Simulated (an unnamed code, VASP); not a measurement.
**ZnCd5O6 in VASP and in the unnamed code**

File INCAR:

```
ALGO = Normal
EDIFF = 1E-7
EDIFFG = -0.01
ENCUT = 600
GGA = PE
GGA_COMPAT = False
IBRION = 2
ISIF = 3
ISMEAR = 0
KPAR = 4
LASPH = True
LCHARG = False
LREAL = False
LWAVE = False
NELM = 120
NELMIN = 4
NSW = 100
PREC = Accurate
SIGMA = 0.1
```

File KPOINTS:

```
k-points
0
Gamma
  12 12 4
```

The input POSCAR:

```
ZnCd5O6
1.0
    3.3427022240      0.0000000000      0.0000000000
    0.0000000000      3.3427022240      0.0000000000
    0.0000000000      0.0000000000     14.0250271797
Zn Cd O
1 5 6
Direct
    0.5000000000      0.5000000000      0.5000000000
    0.0000000000      0.0000000000      0.0000000000
    0.5000000000      0.5000000000      0.1723893538
    0.0000000000      0.0000000000      0.3410224553
    0.0000000000      0.0000000000      0.6589775447
    0.5000000000      0.5000000000      0.8276106462
    0.0000000000      0.0000000000      0.1710383784
    0.5000000000      0.5000000000      0.3480116014
    0.0000000000      0.0000000000      0.5000000000
    0.5000000000      0.5000000000      0.6519883986
    0.0000000000      0.0000000000      0.8289616216
    0.5000000000      0.5000000000      0.0000000000
```

Input for the unnamed code:

```yaml
crystal:
  lattice:
    - [3.342702224, 0.0, 0.0]
    - [0.0, 3.342702224, 0.0]
    - [0.0, 0.0, 14.0250271797]
  atoms:
    - { symbol: Zn, position: [0.5, 0.5, 0.5] }
    - { symbol: Cd, position: [0.0, 0.0, 0.0] }
    - { symbol: Cd, position: [0.5, 0.5, 0.1723893538] }
    - { symbol: Cd, position: [0.0, 0.0, 0.3410224553] }
    - { symbol: Cd, position: [0.0, 0.0, 0.6589775447] }
    - { symbol: Cd, position: [0.5, 0.5, 0.8276106462] }
    - { symbol: O, position: [0.0, 0.0, 0.1710383784] }
    - { symbol: O, position: [0.5, 0.5, 0.3480116014] }
    - { symbol: O, position: [0.0, 0.0, 0.5] }
    - { symbol: O, position: [0.5, 0.5, 0.6519883986] }
    - { symbol: O, position: [0.0, 0.0, 0.8289616216] }
    - { symbol: O, position: [0.5, 0.5, 0.0] }
basis:
  ecutwfc: 420
kpoints:
  mp_grid: { grid: [12, 12, 4] }
hamiltonian:
  xc: pbe
scf:
  occupations: { method: gaussian, width: 0.1 }
output:
  forces: true
  stress: true
  eigenvalues: true
  write_density: true
  write_potential: true
  elf: true
  volumetric_format: npy
relax:
  adjacent_minimum: "off"
  f_tol: 0.01
  max_steps: 80
  cell: { stress_tol: 0.05 }
```

Alike in both runs: task relaxation of cell and atoms; functional PBE; k mesh 12 × 12 × 4; occupations gaussian, width 0.1 eV; no spin polarisation.

|  | VASP | unnamed code |
| --- | --- | --- |
| version | VASP 6.6.1 | unnamed code |
| potentials or method | VASP PAW PBE potentials, release 64 (Zn, Cd, O) | scalar-relativistic, plane waves, PAW |
| plane-wave cutoff (eV) | 600 | 420 |
| valence electrons in the cell | 108 | 148 |

```tsv
	VASP	unnamed code	unnamed code less VASP
gap on the k mesh at the Fermi level, each at its own relaxed structure (eV)	none	none	-
relaxed volume (Å³/atom)	13.16	13.06	-0.102
relaxed length of the cell vector where the two differ most in proportion (Å)	14.064	14.024	-0.0397
```

A gap of «none» marks a metal or a gap that the smearing closes. VASP's potentials hold 108 valence electrons a cell and the unnamed code's 148, so a difference there can come from the potentials and not from the codes.

Cost of the runs:

|  | VASP | unnamed code |
| --- | --- | --- |
| wall time | not given | 5.9 min |
| run on | 4 cores (one MPI rank each) | 1 thread |
| processor | virtual AMD Turin | AMD EPYC (Zen 3) |
| launch command | `mpirun -np 4 vasp_std > vasp.out` | `dft run input.yaml --threads 1 --pin off --max-ram 2560MiB --backend cpu --events-out ev --progress --plain --runs-dir out` |

Each run was timed once on a host shared with other jobs, which can slow it. The unnamed code's time covers its whole relaxation, of 3 steps. The unnamed code was a development build. These times show the scale of the cost.
